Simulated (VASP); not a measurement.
# ZnAs2C (P1) in VASP: a series of runs

ZnAs2C is run at these levels: PBE; tasks: single point.

Everything below comes from runs of VASP 6.6.1. Logs are shortened: lines on timing, memory, paths and dates and some standing lists are left out, and cuts for length are marked.

## Step 1: The cell of the first run

The typed cell holds 16 atoms: a = 7.023 Å, b = 7.023 Å, c = 5.534 Å, α = 90.00°, β = 90.00°, γ = 90.00°.

## Step 2: Single point, PBE

The input, INCAR:

```
PREC = Accurate
ENCUT = 520
EDIFF = 1E-7
ISMEAR = -1
SIGMA = 0.052
LREAL = Auto
LASPH = T
NELM = 100
ALGO = Normal
ISIF = 2
LWAVE = F
LCHARG = F
GGA = PE
NBANDS = 66
```

The input, KPOINTS:

```
Automatic mesh
0
Gamma
  2 2 2
```

The input, POSCAR:

```
ZnAs2C
1.0
    7.0229352620      0.0000000000      0.0000000000
    0.0000000000      7.0229352620      0.0000000000
    0.0000000000      0.0000000000      5.5342151151
Zn As C
4 8 4
Direct
    0.0162822233     -0.0047799102      0.0106286074
    0.0017058394      0.4882199354     -0.0050164295
    0.4961905343     -0.0072666197      0.0019923331
    0.5099263864      0.4988572255      0.0029198359
   -0.0033003294      0.2620918364      0.2942937645
    0.2462443317     -0.0067587125      0.7083860888
   -0.0084241130      0.7497360866      0.2964503486
    0.2527104314      0.4901807964      0.6897184010
    0.4957240627      0.2445911768      0.2947182150
    0.7488998266      0.0068321860      0.6951883727
    0.4993765241      0.7492882682      0.2980970139
    0.7549766305      0.5166412425      0.7153811187
    0.2419707625      0.2672611850      0.4805002958
    0.2518549487      0.7504389267      0.5127278107
    0.7322160618      0.2623507026      0.4971579425
    0.7287806037      0.7772519319      0.5007718244
```

Potentials or basis: VASP PAW PBE potentials, release 64 (Zn, As, C).

Launch:

```sh
$ cat potpaw_PBE.64/Zn/POTCAR potpaw_PBE.64/As/POTCAR potpaw_PBE.64/C/POTCAR > POTCAR
$ mpirun -np 1 vasp_std > vasp.out
```

OUTCAR:

```text
PREC = Accurate
   ENCUT = 520
   EDIFF = 1E-7
   ISMEAR = -1
   LREAL = Auto
   LASPH = T
   NELM = 100
   ISIF = 2
   GGA = PE

 ion  position               nearest neighbor table
   1  0.016  0.995  0.011-   6 2.33   7 2.35   5 2.45  10 2.57
   2  0.002  0.488  0.995-   5 2.30  12 2.33   8 2.44   7 2.48
   3  0.496  0.993  0.002-  11 2.37   6 2.39   9 2.40  10 2.46
   4  0.510  0.499  0.003-  12 2.35  11 2.40   9 2.41   8 2.50
   5  0.997  0.262  0.294-  13 2.01  15 2.17   2 2.30   1 2.45
   6  0.246  0.993  0.708-  14 2.02  13 2.30   1 2.33   3 2.39
[... 8 lines left out ...]
  15  0.732  0.262  0.497-   9 2.01  10 2.11  12 2.16   5 2.17
  16  0.729  0.777  0.501-  10 1.94  11 1.97   7 2.17  12 2.19

  LATTYP: Found a simple tetragonal cell.
 ALAT       =     7.0229352620
 C/A-ratio  =     0.7880202378

  Lattice vectors:

 A1 = (   7.0229352620,   0.0000000000,   0.0000000000)
 A2 = (   0.0000000000,   7.0229352620,   0.0000000000)
 A3 = (   0.0000000000,   0.0000000000,   5.5342151151)

Analysis of symmetry for initial positions (statically):
=====================================================================
 Subroutine PRICEL returns:
 Original cell was already a primitive cell.

 Routine SETGRP: Setting up the symmetry group for a
 simple tetragonal supercell.

 Subroutine GETGRP returns: Found  1 space group operations
 (whereof  1 operations were pure point group operations)
 out of a pool of 16 trial point group operations.

The static configuration has the point symmetry C_1 .

Analysis of symmetry for dynamics (positions and initial velocities):
=====================================================================
 Subroutine PRICEL returns:
 Original cell was already a primitive cell.

 Routine SETGRP: Setting up the symmetry group for a
 simple tetragonal supercell.

 Subroutine GETGRP returns: Found  1 space group operations
 (whereof  1 operations were pure point group operations)
 out of a pool of 16 trial point group operations.

The dynamic configuration has the point symmetry C_1 .

 Subroutine INISYM returns: Found  1 space group operations
 (whereof  1 operations are pure point group operations),
 and found     1 'primitive' translations

----------------------------------------------------------------------------------------

                                     Primitive cell

  volume of cell :     272.9565

  direct lattice vectors                    reciprocal lattice vectors
     7.022935262  0.000000000  0.000000000     0.142390605  0.000000000  0.000000000
     0.000000000  7.022935262  0.000000000     0.000000000  0.142390605  0.000000000
     0.000000000  0.000000000  5.534215115     0.000000000  0.000000000  0.180694096

  length of vectors
     7.022935262  7.022935262  5.534215115     0.142390605  0.142390605  0.180694096

  position of ions in fractional coordinates (direct lattice)
     0.016282223  0.995220090  0.010628607
     0.001705839  0.488219935  0.994983570
     0.496190534  0.992733380  0.001992333
     0.509926386  0.498857225  0.002919836
     0.996699671  0.262091836  0.294293764
     0.246244332  0.993241287  0.708386089
[... 8 lines left out ...]
     0.732216062  0.262350703  0.497157943
     0.728780604  0.777251932  0.500771824

  ion indices of the primitive-cell ions
   primitive index   ion index
                 1           1
                 2           2
                 3           3
                 4           4
                 5           5
                 6           6
[... 8 lines left out ...]
                15          15
                16          16

----------------------------------------------------------------------------------------

 KPOINTS: Automatic mesh

Automatic generation of k-mesh.
 Grid dimensions read from file:
 generate k-points for:    2    2    2

 Generating k-lattice:

  Cartesian coordinates                     Fractional coordinates (reciprocal lattice)
     0.071195302  0.000000000  0.000000000     0.500000000  0.000000000  0.000000000
     0.000000000  0.071195302  0.000000000     0.000000000  0.500000000  0.000000000
     0.000000000  0.000000000  0.090347048     0.000000000  0.000000000  0.500000000

  Length of vectors
     0.071195302  0.071195302  0.090347048

  Shift w.r.t. Gamma in fractional coordinates (k-lattice)
     0.000000000  0.000000000  0.000000000

 Subroutine IBZKPT returns following result:
 ===========================================

 Found      8 irreducible k-points:

 Following reciprocal coordinates:
            Coordinates               Weight
  0.000000  0.000000  0.000000      1.000000
  0.500000  0.000000  0.000000      1.000000
  0.000000  0.500000  0.000000      1.000000
  0.500000  0.500000  0.000000      1.000000
  0.000000  0.000000  0.500000      1.000000
  0.500000  0.000000  0.500000      1.000000
  0.000000  0.500000  0.500000      1.000000
  0.500000  0.500000  0.500000      1.000000
   k-points           NKPTS =      8   k-points in BZ     NKDIM =      8   number of bands    NBANDS=     66
   number of dos      NEDOS =    301   number of ions     NIONS =     16
   total plane-waves  NPLWV = 122472
   dimension x,y,z NGX =    54 NGY =   54 NGZ =   42
   dimension x,y,z NGXF=   108 NGYF=  108 NGZF=   84
   ions per type =               4   8   4
   NGX,Y,Z   is equivalent  to a cutoff of  12.78, 12.78, 12.62 a.u.
   NGXF,Y,Z  is equivalent  to a cutoff of  25.57, 25.57, 25.23 a.u.
 SYSTEM =  unknown system
   PREC   = accura    normal or accurate (medium, high low for compatibility)
   ISTART =      0    job   : 0-new  1-cont  2-samecut
   ICHARG =      2    charge: 1-file 2-atom 10-const
   ISPIN  =      1    spin polarized calculation?
   LNONCOLLINEAR =      F non collinear calculations
   LSORBIT =      F    spin-orbit coupling
   LASPH  =      T    aspherical Exc in radial PAW
   ENCUT  =  520.0 eV  38.22 Ry    6.18 a.u.  13.06 13.06 10.29*2*pi/ulx,y,z
   NELM   =    100;   NELMIN=  2; NELMDL= -5     # of ELM steps
   EDIFF  = 0.1E-06   stopping-criterion for ELM
   LREAL  =      T    real-space projection
   EDIFFG = 0.1E-05   stopping-criterion for IOM
   NSW    =      0    number of steps for IOM
   IBRION =     -1    ionic relax: 0-MD 1-quasi-New 2-CG
   NFREE  =      0    steps in history (QN), initial steepest desc. (CG)
   ISIF   =      2    stress and relaxation
   ISYM   =      2    0-nonsym 1-usesym 2-fastsym
   POTIM  = 0.5000    time-step for ionic-motion
   TEBEG  =    0.0;   TEEND  =   0.0 temperature during run
   PSTRESS=    0.0 pullay stress
   NELECT =     104.0000    total number of electrons
   NUPDOWN=      -1.0000    fix difference up-down
   EMIN   =  10.00;   EMAX   =-10.00  energy-range for DOS
   EFERMI =   0.00;   METHOD = LEGACY
   ISMEAR =    -1;   SIGMA  =   0.05  broadening in eV -4-tet -1-fermi 0-gaus
   EFERMI_NEDOS =   21; number of points for ismear=-14 and -15
   IALGO  =     38    algorithm
   IMIX   =      4    mixing-type and parameters
     AMIX     =   0.40;   BMIX     =  1.00
     AMIX_MAG =   1.60;   BMIX_MAG =  1.00
  volume/ion in A,a.u.               =      17.06       115.13
  Fermi-wavevector in a.u.,A,eV,Ry     =   1.186829  2.242782 19.164665  1.408563
  Thomas-Fermi vector in A             =   2.322993
   LORBIT       =      0    0 simple, 1 ext, 2 COOP (PROOUT), +10 PAW based schemes
   GGA     = PE    functional components
   LHFCALC =     F    Hartree Fock is set to
   AEXX    =    0.0000 exact exchange contribution
   IVDW    =     0    specifies the selected vdW correction
   LEPSILON=     F    determine dielectric tensor
   LRPA    =     F    only Hartree local field effects (RPA)
 non-spin polarized calculation
  energy-cutoff  :      520.00
  volume of cell :      272.96
 maximum number of plane-waves:      7372
 NGX is ok and might be reduce to    54
   NGX = 27   NGY = 27   NGZ = 21

 number of electron     103.9999997 magnetization

 Free energy of the ion-electron system (eV)
  ---------------------------------------------------
  ext. energy  EPLUGINS =         0.00000000
  ---------------------------------------------------
  free energy    TOTEN  =       -68.07233336 eV

  energy without entropy =      -67.99681083  energy(sigma->0) =      -68.03457209

 E-fermi :   4.9588     XC(G=0): -10.2391

 val. band max:        4.9456451465   @ k =   0.0000   0.0000   0.5000
 cond. band min:       4.9976718563   @ k =   0.0000   0.5000   0.5000
 fundamental gap:      0.0520267098
 Fermi energy:         4.9588120718

 k-point     1 :       0.0000    0.0000    0.0000
  band No.  band energies     occupation
      1     -10.8997      2.00000
      2      -9.5661      2.00000
      3      -9.2031      2.00000
      4      -7.6677      2.00000
      5      -7.5703      2.00000
      6      -7.3381      2.00000
[... 56 lines left out ...]
     63       8.1045      0.00000
     64       8.2668      0.00000

 k-point     2 :       0.5000    0.0000    0.0000
  band No.  band energies     occupation
      1     -10.4521      2.00000
      2     -10.2559      2.00000
      3      -8.9072      2.00000
      4      -8.6086      2.00000
      5      -7.2316      2.00000
      6      -7.1584      2.00000
[... 56 lines left out ...]
     63       7.9836      0.00000
     64       8.0423      0.00000

 k-point     3 :       0.0000    0.5000    0.0000
  band No.  band energies     occupation
      1     -10.4046      2.00000
      2     -10.3319      2.00000
      3      -8.7964      2.00000
      4      -8.6296      2.00000
      5      -7.2922      2.00000
      6      -7.2364      2.00000
[... 324 lines left out ...]
     63       8.1439      0.00000
     64       8.3958      0.00000

 k-point     8 :       0.5000    0.5000    0.5000
  band No.  band energies     occupation
      1      -9.9545      2.00000
      2      -9.8222      2.00000
      3      -9.3838      2.00000
      4      -9.3367      2.00000
      5      -7.2742      2.00000
      6      -7.1944      2.00000
[... 56 lines left out ...]
     63       8.2956      0.00000
     64       8.5237      0.00000
 [bands above 64 left out]

------------------------ aborting loop because EDIFF is reached ----------------------------------------

  FORCE on cell =-STRESS in cart. coord.  units (eV):
  Direction    XX          YY          ZZ          XY          YZ          ZX
  --------------------------------------------------------------------------------------
  -------------------------------------------------------------------------------------
  Total        5.0422256      7.5674276      6.1319183     -0.4170890     -2.1463043     -0.7675282
  in kB       29.5964411     44.4186641     35.9926294     -2.4481946    -12.5982004     -4.5051737
  external PRESSURE =      36.6692448 kB  Pullay stress =       0.0000000 kB

 VOLUME and BASIS-vectors are now :
 -----------------------------------------------------------------------------
  energy-cutoff  :      520.00
  volume of cell :      272.96
      direct lattice vectors                 reciprocal lattice vectors
     7.022935262  0.000000000  0.000000000     0.142390605  0.000000000  0.000000000
     0.000000000  7.022935262  0.000000000     0.000000000  0.142390605  0.000000000
     0.000000000  0.000000000  5.534215115     0.000000000  0.000000000  0.180694096

 POSITION                                       TOTAL-FORCE (eV/Angst)
 -----------------------------------------------------------------------------------
      0.11435      6.98937      0.05882        -0.756931      0.372846     -0.057273
      0.01198      3.42874      5.50645         0.493137      0.772012     -0.268791
      3.48471      6.97190      0.01103         0.226317      0.181935     -0.314871
      3.58118      3.50344      0.01616        -0.450380     -0.187637     -0.070890
      6.99976      1.84065      1.62868        -0.249134     -0.885743      0.674412
      1.72936      6.97547      3.92036         0.419437      0.074029     -1.096127
[... 8 lines left out ...]
      5.14231      1.84247      2.75138         0.471669      0.080921      0.353629
      5.11818      5.45859      2.77138         0.800951     -1.053626     -0.298110
 -----------------------------------------------------------------------------------
    total drift:                               -0.021369     -0.006109      0.010281

  FREE ENERGIE OF THE ION-ELECTRON SYSTEM (eV)
  ---------------------------------------------------
  free  energy   TOTEN  =       -68.0723333612 eV

  energy  without entropy=      -67.9968108261  energy(sigma->0) =      -68.03457209
```

Wall time 4.5 min (1 thread of AMD EPYC 9R45 (Zen 5), shared host); peak memory 0.35 GiB.

Results:

```
Free energy            : -68.0723 eV
Pressure               : 3.7 GPa
Largest force          : 1.529 eV/Å
Band gap on the k mesh : zero (band 52 reaches 5.04 eV, above the bottom of band 53 at 4.90 eV)
```

Forces in eV/Å, atoms in the order of the input:
```
Zn  -0.757  0.373 -0.057
Zn   0.493  0.772 -0.269
Zn   0.226  0.182 -0.315
Zn  -0.450 -0.188 -0.071
As  -0.249 -0.886  0.674
As   0.419  0.074 -1.096
As   0.201 -0.259  0.751
As   0.399  0.474  0.860
As  -0.081  0.311  0.054
As   0.076  0.888  0.901
As  -0.653 -0.117  0.344
As  -0.561 -0.229 -1.404
C    0.105 -0.426  0.284
C   -0.442  0.003 -0.711
C    0.472  0.081  0.354
C    0.801 -1.054 -0.298
```

Caveat: the k points lie up to 0.57 Å⁻¹ apart; forces of over 1 eV/Å act on the atoms, so gaps and moduli don't describe the material at rest.

## Step 3: Single point, PBE

The input, INCAR:

```
PREC = Accurate
ENCUT = 520
EDIFF = 1E-7
ISMEAR = -1
SIGMA = 0.052
LREAL = Auto
LASPH = True
NELM = 100
ALGO = Normal
ISIF = 2
LWAVE = False
LCHARG = True
GGA = PE
LELF = True
LVHAR = True
NBANDS = 66
```

KPOINTS is that of step 2.

The input, POSCAR:

```
ZnAs2C
1.0
    7.0229352620      0.0000000000      0.0000000000
    0.0000000000      7.0229352620      0.0000000000
    0.0000000000      0.0000000000      5.5342151151
Zn As C
4 8 4
Direct
    0.0215021205     -0.0059677326      0.0149529786
    0.0035435326      0.4849571971     -0.0078885622
    0.4950646518     -0.0099418544      0.0019169837
    0.5131469771      0.4979225736      0.0039483467
   -0.0052038070      0.2655043697      0.2955969304
    0.2454875256     -0.0095115500      0.7070867176
   -0.0116156560      0.7491236646      0.2989919917
    0.2547169998      0.4867457655      0.6853578911
    0.4937623473      0.2429066959      0.2946537072
    0.7485475523      0.0115072967      0.6933564959
    0.4978513783      0.7487649827      0.3003808066
    0.7559621158      0.5233058348      0.7162667004
    0.2396534977      0.2697813563      0.4782593276
    0.2469629771      0.7512996779      0.5056100896
    0.7303671198      0.2688257729      0.5019477816
    0.7298051041      0.7754420049      0.4956294511
```

Potentials or basis: VASP PAW PBE potentials, release 64 (Zn, As, C).

Launch:

```sh
$ cat potpaw_PBE.64/Zn/POTCAR potpaw_PBE.64/As/POTCAR potpaw_PBE.64/C/POTCAR > POTCAR
$ mpirun -np 1 vasp_std > vasp.out
```

Run time: 4.5 min. Hardware: 1 thread of AMD EPYC 9R45 (Zen 5), shared host; peak memory 0.35 GiB.

The run converged. Its results:

```yaml
Free_energy: -68.0114 eV
Pressure: 3.8 GPa
Largest_force: 1.532 eV/Å
Band_gap_on_the_k_mesh: zero (band 52 reaches 5.01 eV, above the bottom of band 53 at 4.88 eV)
```

Forces in eV/Å, atoms in the order of the input:
```
Zn  -0.884  0.454 -0.057
Zn   0.574  0.915 -0.359
Zn   0.309  0.157 -0.368
Zn  -0.574 -0.152 -0.063
As  -0.312 -1.034  0.658
As   0.383  0.014 -1.195
As   0.288 -0.343  0.457
As   0.419  0.873  1.166
As   0.016  0.399  0.115
As   0.172  0.610  0.890
As  -0.746 -0.240  0.070
As  -0.604 -0.218 -1.391
C    0.150 -0.621  0.071
C   -0.346 -0.126 -0.270
C    0.396 -0.065  0.083
C    0.759 -0.625  0.193
```

Stress tensor (GPa, compression positive):
```
 2.95 -0.18 -0.49
-0.18  4.40 -1.39
-0.49 -1.39  4.13
```

Levels at points of the mesh, in eV from the Fermi level:
```csv
k point,band 50,band 51,band 52,band 53,band 54,band 55
"(0.00, 0.00, 0.00)",-0.18,-0.04,0.06,0.13,0.21,0.59
"(0.50, 0.00, 0.00)",-2.01,-0.45,-0.36,0.46,0.48,0.88
"(0.00, 0.50, 0.00)",-2.02,-0.49,-0.36,0.43,0.48,0.79
"(0.50, 0.50, 0.00)",-1.54,-1.49,-1.40,0.67,0.92,1.10
"(0.00, 0.00, 0.50)",-0.96,-0.56,-0.38,-0.07,0.01,0.18
"(0.50, 0.00, 0.50)",-2.10,-0.29,-0.10,0.11,0.26,1.09
"(0.00, 0.50, 0.50)",-2.05,-0.11,0.02,0.04,0.09,1.04
"(0.50, 0.50, 0.50)",-1.19,-1.08,-1.05,1.02,1.32,1.40
```

Caveat: the k points lie up to 0.57 Å⁻¹ apart; forces of over 1 eV/Å act on the atoms, so gaps and moduli don't describe the material at rest.

## Step 4: Single point, PBE

This run uses another cell than the first one, of 17.92 Å³/atom, 1.050 times its volume.

The input, INCAR:

```
PREC = Accurate
ENCUT = 520
EDIFF = 1E-7
ISMEAR = -1
SIGMA = 0.039
LREAL = Auto
LASPH = True
NELM = 60
ALGO = Normal
ISIF = 2
LWAVE = False
LCHARG = False
GGA = PE
NBANDS = 66
```

The input, KPOINTS:

```
regular mesh
0
Gamma
  2 2 2
```

The input, POSCAR:

```
ZnAs2C
1.0
    7.1386410000      0.0000000000      0.0000000000
    0.0000000000      7.1386410000      0.0000000000
    0.0000000000      0.0000000000      5.6253940000
Zn As C
4 8 4
Direct
    0.0169079801      0.0053054916      0.0058539900
   -0.0085461645      0.4876446371     -0.0036445447
    0.4836772153     -0.0110194643      0.0082342677
    0.5099890862      0.5138626526     -0.0039938536
    0.0053662875      0.2573653725      0.3146899577
    0.2326795814     -0.0022836279      0.6992703089
    0.0115380504      0.7612681461      0.3074538423
    0.2487075621      0.4839474348      0.7084677091
    0.5123625071      0.2478482949      0.3137202479
    0.7423159394      0.0064424027      0.7150380933
    0.5237848492      0.7638826494      0.3023512664
    0.7475770248      0.4870438225      0.6914530787
    0.2752334793      0.2611920112      0.4938731403
    0.2429475022      0.7413825685      0.5413496370
    0.7438016564      0.2549870487      0.4964987341
    0.7498008374      0.7581927709      0.5044745310
```

Launch:

```sh
$ cat potpaw_PBE.64/Zn/POTCAR potpaw_PBE.64/As/POTCAR potpaw_PBE.64/C/POTCAR > POTCAR
$ mpirun -np 1 vasp_std > vasp.out
```

It took 4.1 min on 1 thread of AMD EPYC 9R45 (Zen 5), shared host; peak memory 0.34 GiB.

Results (log left out):

```
Free energy            : -67.9659 eV
Pressure               : -0.1 GPa
Largest force          : 1.696 eV/Å
Band gap on the k mesh : zero (band 52 reaches 4.50 eV, above the bottom of band 53 at 4.41 eV)
```

Forces in eV/Å, atoms in the order of the input:
```
Zn  -0.882  0.384  0.546
Zn  -0.033  0.300  0.269
Zn  -0.102  0.834 -0.644
Zn  -0.202 -0.265  0.518
As   0.370 -0.131  0.087
As   1.083 -0.275 -0.577
As   0.118 -0.734  0.367
As   0.438  0.306  0.210
As  -0.511  0.448 -1.553
As   0.137 -0.544 -0.269
As  -0.705 -1.080  0.718
As   0.036  0.753  0.166
C   -0.936  0.038  0.452
C   -0.240  0.203 -1.381
C    0.666 -0.529  0.746
C    0.765  0.292  0.346
```

Stress tensor (GPa, compression positive):
```
 0.64 -0.02 -1.44
-0.02 -1.43 -1.64
-1.44 -1.64  0.60
```

Levels at points of the mesh, in eV from the Fermi level:
```csv
k point,band 49,band 50,band 51,band 52,band 53,band 54,band 55,band 56
"(0.00, 0.00, 0.00)",-0.98,-0.29,-0.02,0.06,0.09,0.11,0.65,0.69
"(0.50, 0.00, 0.00)",-1.97,-1.86,-0.57,-0.37,0.46,0.48,0.71,1.30
"(0.00, 0.50, 0.00)",-1.89,-1.77,-0.69,-0.30,0.38,0.52,0.87,1.41
"(0.50, 0.50, 0.00)",-1.39,-1.32,-1.27,-1.21,0.62,1.03,1.11,1.42
"(0.00, 0.00, 0.50)",-1.03,-0.95,-0.44,-0.41,-0.04,0.03,0.25,0.29
"(0.50, 0.00, 0.50)",-2.00,-1.91,-0.19,-0.03,0.15,0.19,1.00,1.12
"(0.00, 0.50, 0.50)",-1.92,-1.91,-0.22,-0.08,0.02,0.28,1.04,1.32
"(0.50, 0.50, 0.50)",-1.05,-0.96,-0.93,-0.88,0.90,1.07,1.20,1.55
```

Caveat: the k points lie up to 0.56 Å⁻¹ apart; forces of over 1 eV/Å act on the atoms, so gaps and moduli don't describe the material at rest.
